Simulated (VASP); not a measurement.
# AlO2 (F-43m) in VASP: a series of runs, part 2 of 2

VASP 6.6.1. Earlier steps stand in the parts before.

## (4) Relaxation of cell and atoms, PBE, collinear spin, ferromagnetic start

This run uses another cell than the first one, of 13.81 Å³/atom.

The input, INCAR:

```
PREC = Accurate ; ENCUT = 600
EDIFF = 1E-7 ; ISMEAR = 0
SIGMA = 0.1 ; LREAL = False
LASPH = True ; NELM = 150
ALGO = Normal ; ISIF = 3
LWAVE = False ; LCHARG = False
ISPIN = 2 ; MAGMOM = 0 1 1
LORBIT = 11 ; GGA = PE
IBRION = 2 ; NSW = 90
EDIFFG = -0.04
```

The input, KPOINTS:

```
Automatic mesh
0
Gamma
  6 6 6
```

The input, POSCAR:

```
AlO2
1.0
    0.0000000000      2.7461020100      2.7461020100
    2.7461020100      0.0000000000      2.7461020100
    2.7461020100      2.7461020100      0.0000000000
Al O
1 2
Direct
    0.5000000000      0.5000000000      0.5000000000
    0.0000000000      0.0000000000      0.0000000000
    0.2500000000      0.2500000000      0.2500000000
```

The run is started by

```sh
> cat potpaw_PBE.64/Al/POTCAR potpaw_PBE.64/O/POTCAR > POTCAR
> mpirun -np 1 vasp_std > vasp.out
```

Run time: 24 s. Hardware: 1 thread of AMD EPYC 9R45 (Zen 5), shared host; peak memory 0.17 GiB.

It converged, with:

| Property | Result |
| --- | --- |
| Free energy | -15.3284 eV |
| Relaxed volume | 9.73 Å³/atom |
| Relaxed cell | a = 3.456 Å, b = 3.456 Å, c = 3.456 Å, α = 60.00°, β = 60.00°, γ = 60.00° |
| Space group after relaxing (to 0.1 Å) | F-43m (No. 216) |
| Energy gained by relaxing | 451.4 meV/atom |
| Ionic steps | 3 |
| Pressure after relaxing | -0.2 GPa |
| Band gap on the k mesh | zero (filled and empty bands overlap) |
| Net moment | 1.01 μB per cell |
| Site moments | Al -0.02; O +0.57, +0.34 μB |
| Valence electrons inside the program's atomic spheres | Al 0.54; O 4.88, 4.95 |

The path:
| step | energy change (eV) | largest force (eV/Å) | pressure (GPa) | volume (Å³) |
| --- | --- | --- | --- | --- |
| 1 | 0.0000 | 0.0000 | -25.36 | 41.42 |
| 2 | -1.3503 | 0.0000 | -2.54 | 29.65 |
| 3 | -1.3542 | 0.0000 | -0.21 | 29.20 |

Final structure:
```cif
data_structure
_symmetry_space_group_name_H-M 'P 1'
_symmetry_Int_Tables_number 1
_cell_length_a 3.4564
_cell_length_b 3.4564
_cell_length_c 3.4564
_cell_angle_alpha 60.000
_cell_angle_beta 60.000
_cell_angle_gamma 60.000
_cell_volume 29.20
loop_
_atom_site_label
_atom_site_type_symbol
_atom_site_fract_x
_atom_site_fract_y
_atom_site_fract_z
_atom_site_occupancy
Al1 Al 0.50000 0.50000 0.50000 1
O1 O 0.00000 0.00000 0.00000 1
O2 O 0.25000 0.25000 0.25000 1
```

Levels at points of the mesh, in eV from the Fermi level:
Spin up:
| k point | band 6 | band 7 | band 8 | band 9 | band 10 | band 11 |
| --- | --- | --- | --- | --- | --- | --- |
| (0.00, 0.00, 0.00) | -2.54 | -2.54 | -2.54 | -0.18 | 9.55 | 9.55 |
| (0.50, 0.00, 0.00) | -1.58 | -1.58 | -0.80 | 4.37 | 5.21 | 8.15 |
| (0.50, 0.50, 0.00) | -4.08 | -0.17 | -0.17 | 4.09 | 4.99 | 10.41 |
Spin down:
```csv
k point,band 4,band 5,band 6,band 7,band 8,band 9,band 10,band 11
"(0.00, 0.00, 0.00)",-3.90,-3.90,-1.71,-1.71,-1.71,-0.07,9.54,9.54
"(0.50, 0.00, 0.00)",-4.86,-4.86,-0.75,-0.75,0.10,4.59,5.44,8.20
"(0.50, 0.50, 0.00)",-6.13,-5.04,-3.43,0.80,0.80,4.34,5.38,10.56
```

Caveat: the volume moved by over 15 % at a fixed basis, so the end points are rough.

## (5) Single point, PBE, collinear spin, ferromagnetic start

The input, INCAR:

```
ALGO = Normal
EDIFF = 1E-7
ENCUT = 520
GGA = PE
ISIF = 2
ISMEAR = 0
ISPIN = 2
LASPH = T
LCHARG = T
LELF = T
LORBIT = 11
LREAL = F
LVHAR = T
LWAVE = F
MAGMOM = 0 0.55 0.55
NBANDS = 18
NELM = 150
PREC = Accurate
SIGMA = 0.1
```

The input, KPOINTS:

```
k-points
0
Gamma
  16 16 16
```

The input, POSCAR:

```
AlO2
1.0
    0.0000000000      2.4434465994      2.4434465994
    2.4434465994      0.0000000000      2.4434465994
    2.4434465994      2.4434465994      0.0000000000
Al O
1 2
Direct
    0.5000000000      0.5000000000      0.5000000000
    0.0000000000      0.0000000000      0.0000000000
    0.7500000000      0.7500000000      0.7500000000
```

The run is started by

```sh
> cat potpaw_PBE.64/Al/POTCAR potpaw_PBE.64/O/POTCAR > POTCAR
> mpirun -np 1 vasp_std > vasp.out
```

It took 69 s on 1 thread of AMD EPYC 9R45 (Zen 5), shared host; peak memory 0.21 GiB.

The run converged. Its results:

```yaml
Free_energy: -15.2954 eV
Pressure: -0.2 GPa
Band_gap_on_the_k_mesh: zero (filled and empty bands overlap)
Net_moment: 1.00 μB per cell
Site_moments: Al -0.02; O +0.56, +0.34 μB
Valence_electrons_inside_the_program's_atomic_spheres: Al 0.54; O 4.88, 4.95
```

Levels at points of the mesh, in eV from the Fermi level:
Spin up:
| k point | band 5 | band 6 | band 7 | band 8 | band 9 | band 10 | band 11 | band 12 |
| --- | --- | --- | --- | --- | --- | --- | --- | --- |
| (0.00, 0.00, 0.00) | -4.52 | -2.53 | -2.53 | -2.53 | -0.18 | 9.55 | 9.55 | 9.55 |
| (0.50, 0.00, 0.00) | -5.47 | -1.57 | -1.57 | -0.79 | 4.38 | 5.20 | 8.15 | 8.15 |
| (0.50, 0.50, 0.00) | -5.44 | -4.07 | -0.15 | -0.15 | 4.09 | 4.99 | 10.41 | 10.41 |
Spin down:
| k point | band 5 | band 6 | band 7 | band 8 | band 9 | band 10 |
| --- | --- | --- | --- | --- | --- | --- |
| (0.00, 0.00, 0.00) | -3.90 | -1.71 | -1.71 | -1.71 | -0.07 | 9.54 |
| (0.50, 0.00, 0.00) | -4.86 | -0.75 | -0.75 | 0.10 | 4.59 | 5.45 |
| (0.50, 0.50, 0.00) | -5.05 | -3.43 | 0.81 | 0.81 | 4.34 | 5.39 |

## (6) Single point, PBE, collinear spin, ferromagnetic start

The input, INCAR:

```
ALGO = Normal ; EDIFF = 1E-6
ENCUT = 520 ; GGA = PE
ISIF = 2 ; ISMEAR = 0
ISPIN = 2 ; LASPH = T
LCHARG = F ; LORBIT = 11
LREAL = F ; LWAVE = F
MAGMOM = 0 0.67 0.41 ; NBANDS = 18
NELM = 150 ; PREC = Accurate
SIGMA = 0.1
```

KPOINTS is that of step 5.

POSCAR is that of step 5.

Potentials or basis: VASP PAW PBE potentials, release 64 (Al, O).

The run is started by

```sh
> cat potpaw_PBE.64/Al/POTCAR potpaw_PBE.64/O/POTCAR > POTCAR
> mpirun -np 1 vasp_std > vasp.out
```

OUTCAR:

```text
EDIFF = 1E-6
   ENCUT = 520
   GGA = PE
   ISIF = 2
   ISMEAR = 0
   ISPIN = 2
   LASPH = T
   LORBIT = 11
   LREAL = F
   NELM = 150
   PREC = Accurate

 ion  position               nearest neighbor table
   1  0.500  0.500  0.500-   3 2.12   3 2.12   3 2.12   3 2.12   2 2.44   2 2.44   2 2.44   2 2.44
                             2 2.44   2 2.44
   2  0.000  0.000  0.000-   1 2.44   1 2.44   1 2.44   1 2.44   1 2.44   1 2.44
   3  0.750  0.750  0.750-   1 2.12   1 2.12   1 2.12   1 2.12

  LATTYP: Found a face centered cubic cell.
 ALAT       =     4.8868931988

  Lattice vectors:

[... 1230 lines left out ...]
  energy-cutoff  :      520.00
  volume of cell :       29.18
      direct lattice vectors                 reciprocal lattice vectors
     0.000000000  2.443446599  2.443446599    -0.204628986  0.204628986  0.204628986
     2.443446599  0.000000000  2.443446599     0.204628986 -0.204628986  0.204628986
     2.443446599  2.443446599  0.000000000     0.204628986  0.204628986 -0.204628986

 POSITION                                       TOTAL-FORCE (eV/Angst)
 -----------------------------------------------------------------------------------
      2.44345      2.44345      2.44345        -0.000000     -0.000000     -0.000000
      0.00000      0.00000      0.00000         0.000000      0.000000      0.000000
      3.66517      3.66517      3.66517         0.000000      0.000000      0.000000
 -----------------------------------------------------------------------------------
    total drift:                               -0.000000     -0.000000     -0.000000

  FREE ENERGIE OF THE ION-ELECTRON SYSTEM (eV)
  ---------------------------------------------------
  free  energy   TOTEN  =       -15.2953513225 eV

  energy  without entropy=      -15.2850391370  energy(sigma->0) =      -15.29019523

 total charge

# of ion       s       p       d       tot
------------------------------------------
    1        0.294   0.244   0.000   0.538
    2        1.620   3.262   0.000   4.882
    3        1.613   3.340   0.000   4.954
--------------------------------------------------
tot          3.527   6.847   0.000  10.374

 magnetization (x)

# of ion       s       p       d       tot
------------------------------------------
    1       -0.008  -0.009   0.000  -0.017
    2        0.006   0.552   0.000   0.558
    3        0.003   0.341   0.000   0.345
--------------------------------------------------
tot          0.002   0.884   0.000   0.886
```

OSZICAR:

```text
N       E                     dE             d eps       ncg     rms          rms(c)
DAV:   1     0.404475490984E+02    0.40448E+02   -0.67821E+03 10456   0.741E+02
DAV:   2    -0.156459027148E+02   -0.56093E+02   -0.51648E+02 13662   0.168E+02
DAV:   3    -0.174848558786E+02   -0.18390E+01   -0.18176E+01 11880   0.269E+01
DAV:   4    -0.174933531365E+02   -0.84973E-02   -0.84963E-02 12098   0.216E+00
DAV:   5    -0.174934419862E+02   -0.88850E-04   -0.88849E-04 11828   0.221E-01    0.813E+00
DAV:   6    -0.153481009589E+02    0.21453E+01   -0.26092E+00 10912   0.143E+01    0.245E+00
DAV:   7    -0.153173162673E+02    0.30785E-01   -0.13574E-01 11346   0.257E+00    0.142E+00
DAV:   8    -0.152930396231E+02    0.24277E-01   -0.53004E-02 11468   0.178E+00    0.408E-01
DAV:   9    -0.152951591269E+02   -0.21195E-02   -0.64062E-03 13460   0.768E-01    0.181E-01
DAV:  10    -0.152952358057E+02   -0.76679E-04   -0.95422E-04 11216   0.240E-01    0.113E-01
DAV:  11    -0.152953422014E+02   -0.10640E-03   -0.15868E-04 10978   0.852E-02    0.394E-02
DAV:  12    -0.152953465665E+02   -0.43650E-05   -0.27508E-05 11324   0.403E-02    0.109E-02
DAV:  13    -0.152953513859E+02   -0.48195E-05   -0.34358E-06 11038   0.138E-02    0.333E-03
DAV:  14    -0.152953513225E+02    0.63421E-07   -0.23504E-07  6186   0.339E-03
   1 F= -.15295351E+02 E0= -.15290195E+02  d E =-.103122E-01  mag=     1.0005
```

stdout:

```text
POSCAR found type information on POSCAR AlO
 POSCAR found :  2 types and       3 ions
 scaLAPACK will be used
 LDA part: xc-table for (Slater+PW92), standard interpolation
 POSCAR, INCAR and KPOINTS ok, starting setup
 FFT: planning ... GRIDC
 FFT: planning ... GRID_SOFT
 FFT: planning ... GRID
 WAVECAR not read
 entering main loop
```

It took 73 s on 1 thread of AMD EPYC 9R45 (Zen 5), shared host; peak memory 0.21 GiB.

What came out:

- Free energy: -15.2954 eV
- Pressure: -0.2 GPa
- Band gap on the k mesh: zero (filled and empty bands overlap)
- Net moment: 1.00 μB per cell
- Site moments: Al -0.02; O +0.56, +0.34 μB
- Valence electrons inside the program's atomic spheres: Al 0.54; O 4.88, 4.95

## (7) Single point, PBE, collinear spin, ferromagnetic start

The input, INCAR:

```
SYSTEM = AlO2
PREC = Accurate
ENCUT = 520
EDIFF = 1E-6
ISMEAR = 0
SIGMA = 0.2
LREAL = .FALSE.
LASPH = .TRUE.
NELM = 150
ALGO = Normal
ISIF = 2
LWAVE = .FALSE.
LCHARG = .FALSE.
ISPIN = 2
MAGMOM = 0 0 0.67 0.67 0.41 0.41
LORBIT = 11
GGA = PE
NBANDS = 28
```

The input, KPOINTS:

```
Automatic mesh
0
G
  8 8 8
  0 0 0
```

The input, POSCAR:

```
AlO2
1.0
   -2.4434465994      0.0000000000     -2.4434465994
   -2.4434465994     -2.4434465994      0.0000000000
   -4.8868931988      2.4434465994      2.4434465994
Al O
2 4
Direct
    0.2500000000      0.2500000000      0.2500000000
    0.7500000000      0.7500000000      0.7500000000
    1.0000000000      1.0000000000      0.0000000000
    0.5000000000      0.5000000000      0.5000000000
    0.8750000000      0.8750000000      0.3750000000
    0.3750000000      0.3750000000      0.8750000000
```

Potentials or basis: VASP PAW PBE potentials, release 64 (Al, O).

The run is started by

```sh
> cat potpaw_PBE.64/Al/POTCAR potpaw_PBE.64/O/POTCAR > POTCAR
> mpirun -np 1 vasp_std > vasp.out
```

OUTCAR:

```text
SYSTEM = AlO2
   PREC = Accurate
   ENCUT = 520
   EDIFF = 1E-6
   ISMEAR = 0
   LREAL = .FALSE.
   LASPH = .TRUE.
   NELM = 150
   ISIF = 2
   ISPIN = 2
   LORBIT = 11
   GGA = PE

 ion  position               nearest neighbor table
   1  0.250  0.250  0.250-   5 2.12   5 2.12   5 2.12   6 2.12   3 2.44   4 2.44   3 2.44   3 2.44
                             4 2.44   4 2.44
   2  0.750  0.750  0.750-   6 2.12   6 2.12   5 2.12   6 2.12   3 2.44   4 2.44   4 2.44   4 2.44
                             3 2.44   3 2.44
   3  0.000  0.000  0.000-   2 2.44   2 2.44   1 2.44   2 2.44   1 2.44   1 2.44
   4  0.500  0.500  0.500-   1 2.44   1 2.44   1 2.44   2 2.44   2 2.44   2 2.44
   5  0.875  0.875  0.375-   1 2.12   1 2.12   1 2.12   2 2.12
   6  0.375  0.375  0.875-   2 2.12   2 2.12   1 2.12   2 2.12

  LATTYP: Found a trigonal (rhomboedric) cell.
 ALAT       =     5.9851973823
 COS(alpha) =     0.8333333333

  Lattice vectors:

 A1 = (  -2.4434465994,   2.4434465994,   4.8868931988)
 A2 = (  -2.4434465994,   4.8868931988,   2.4434465994)
 A3 = (  -4.8868931988,   2.4434465994,   2.4434465994)

Analysis of symmetry for initial positions (statically):
[... 1684 lines left out ...]
  in kB       -0.9263281     -0.9263281     -0.9263281      0.0045577     -0.0045577      0.0045577
  external PRESSURE =      -0.9263281 kB  Pullay stress =       0.0000000 kB

 VOLUME and BASIS-vectors are now :
 -----------------------------------------------------------------------------
  energy-cutoff  :      520.00
  volume of cell :       58.35
      direct lattice vectors                 reciprocal lattice vectors
    -2.443446599  0.000000000 -2.443446599    -0.102314493  0.102314493 -0.306943479
    -2.443446599 -2.443446599  0.000000000    -0.102314493 -0.306943479  0.102314493
    -4.886893199  2.443446599  2.443446599    -0.102314493  0.102314493  0.102314493

 POSITION                                       TOTAL-FORCE (eV/Angst)
 -----------------------------------------------------------------------------------
     -2.44345      0.00000      0.00000         0.000188     -0.000188     -0.000188
     -7.33034      0.00000      0.00000         0.000188     -0.000188     -0.000188
      0.00000      0.00000      0.00000        -0.001586      0.001586      0.001586
     -4.88689      0.00000      0.00000        -0.001586      0.001586      0.001586
     -6.10862     -1.22172     -1.22172         0.001398     -0.001398     -0.001398
     -6.10862      1.22172      1.22172         0.001398     -0.001398     -0.001398
 -----------------------------------------------------------------------------------
    total drift:                                0.000017     -0.000012     -0.000012

  FREE ENERGIE OF THE ION-ELECTRON SYSTEM (eV)
  ---------------------------------------------------
  free  energy   TOTEN  =       -30.6211158622 eV

  energy  without entropy=      -30.5433987440  energy(sigma->0) =      -30.58225730

 total charge

# of ion       s       p       d       tot
------------------------------------------
    1        0.295   0.244   0.000   0.539
    2        0.295   0.244   0.000   0.539
    3        1.620   3.262   0.000   4.882
    4        1.620   3.262   0.000   4.882
    5        1.614   3.340   0.000   4.954
    6        1.614   3.340   0.000   4.954
--------------------------------------------------
tot          7.057  13.692   0.000  20.748

 magnetization (x)

# of ion       s       p       d       tot
------------------------------------------
    1       -0.008  -0.009   0.000  -0.017
    2       -0.008  -0.009   0.000  -0.017
    3        0.006   0.548   0.000   0.554
    4        0.006   0.548   0.000   0.554
    5        0.003   0.339   0.000   0.342
    6        0.003   0.339   0.000   0.342
--------------------------------------------------
tot          0.003   1.755   0.000   1.759
```

OSZICAR:

```text
N       E                     dE             d eps       ncg     rms          rms(c)
DAV:   1     0.114995396071E+03    0.11500E+03   -0.14577E+04  7280   0.985E+02
DAV:   2    -0.279235142881E+02   -0.14292E+03   -0.13296E+03  9184   0.218E+02
DAV:   3    -0.349753047497E+02   -0.70518E+01   -0.69556E+01  8588   0.457E+01
DAV:   4    -0.350172609915E+02   -0.41956E-01   -0.41941E-01  8516   0.408E+00
DAV:   5    -0.350177390957E+02   -0.47810E-03   -0.47809E-03  8352   0.439E-01    0.115E+01
DAV:   6    -0.307272043320E+02    0.42905E+01   -0.84566E+00  7820   0.184E+01    0.357E+00
DAV:   7    -0.306644207388E+02    0.62784E-01   -0.29276E-01  8256   0.317E+00    0.201E+00
DAV:   8    -0.306178995079E+02    0.46521E-01   -0.81456E-02  8136   0.190E+00    0.602E-01
DAV:   9    -0.306190998728E+02   -0.12004E-02   -0.92727E-03  8552   0.788E-01    0.274E-01
DAV:  10    -0.306207355905E+02   -0.16357E-02   -0.13006E-03  8080   0.279E-01    0.172E-01
DAV:  11    -0.306210567220E+02   -0.32113E-03   -0.23243E-04  8244   0.942E-02    0.664E-02
DAV:  12    -0.306211147452E+02   -0.58023E-04   -0.34689E-05  9000   0.461E-02    0.118E-02
DAV:  13    -0.306211161403E+02   -0.13951E-05   -0.53382E-06  8292   0.146E-02    0.695E-03
DAV:  14    -0.306211158622E+02    0.27804E-06   -0.29073E-07  5640   0.350E-03
   1 F= -.30621116E+02 E0= -.30582257E+02  d E =-.777171E-01  mag=     1.9884
```

stdout:

```text
POSCAR found type information on POSCAR AlO
 POSCAR found :  2 types and       6 ions
 scaLAPACK will be used
 LDA part: xc-table for (Slater+PW92), standard interpolation
 POSCAR, INCAR and KPOINTS ok, starting setup
 FFT: planning ... GRIDC
 FFT: planning ... GRID_SOFT
 FFT: planning ... GRID
 WAVECAR not read
 entering main loop
```

Run time: 99 s. Hardware: 1 thread of AMD EPYC 9R45 (Zen 5), shared host; peak memory 0.27 GiB.

Results:

```
Free energy                                           : -30.6211 eV
Pressure                                              : -0.1 GPa
Band gap on the k mesh                                : zero (filled and empty bands overlap)
Net moment                                            : 1.99 μB per cell
Site moments                                          : Al -0.02; O +0.55, +0.34 (each value once) μB
Valence electrons inside the program's atomic spheres : Al 0.54; O 4.88, 4.95 (each value once)
```

## (8) Summary

| task | cell | k mesh | cutoff (eV) | smearing | gap on the mesh (eV) | pressure (GPa) | moment (μB) |
| --- | --- | --- | --- | --- | --- | --- | --- |
| single point | a = 3.457 Å, angles 60.0°, 3 atoms, atomic positions A | 6 × 6 × 6 | 520 | gaussian 0.1 eV | none | -0.2 | 1.01 |
| single point | a = 3.884 Å, angles 60.0°, 3 atoms, atomic positions A | 6 × 6 × 6 | 520 | gaussian 0.1 eV | none | -25.3 | 1.07 |
| relaxation of cell and atoms | relaxed from a = 3.884 Å, angles 60.0°, 3 atoms, atomic positions A | 6 × 6 × 6 | 600 | gaussian 0.1 eV | none | -0.2 | 1.01 |
| single point | a = 3.456 Å, angles 60.0°, 3 atoms, atomic positions A | 16 × 16 × 16 | 520 | gaussian 0.1 eV | none | -0.2 | 1.00 |
| single point | a = 3.456, b = 3.456, c = 5.985 Å, angles 73.2, 73.2, 60.0°, 6 atoms, atomic positions B | 8 × 8 × 8 | 520 | gaussian 0.2 eV | none | -0.1 | 1.99 |

Alike in all rows: level PBE; potentials or basis VASP PAW PBE potentials, release 64 (Al, O); spin collinear, ferromagnetic start.

Caveats: some runs use coarse meshes; the cell stands under tension (at least some runs); the volume moved by over 15 % at a fixed basis, so the end points are rough (at least some runs).

Total energies depend on the potentials used, so only differences within one code and one set of settings carry meaning.
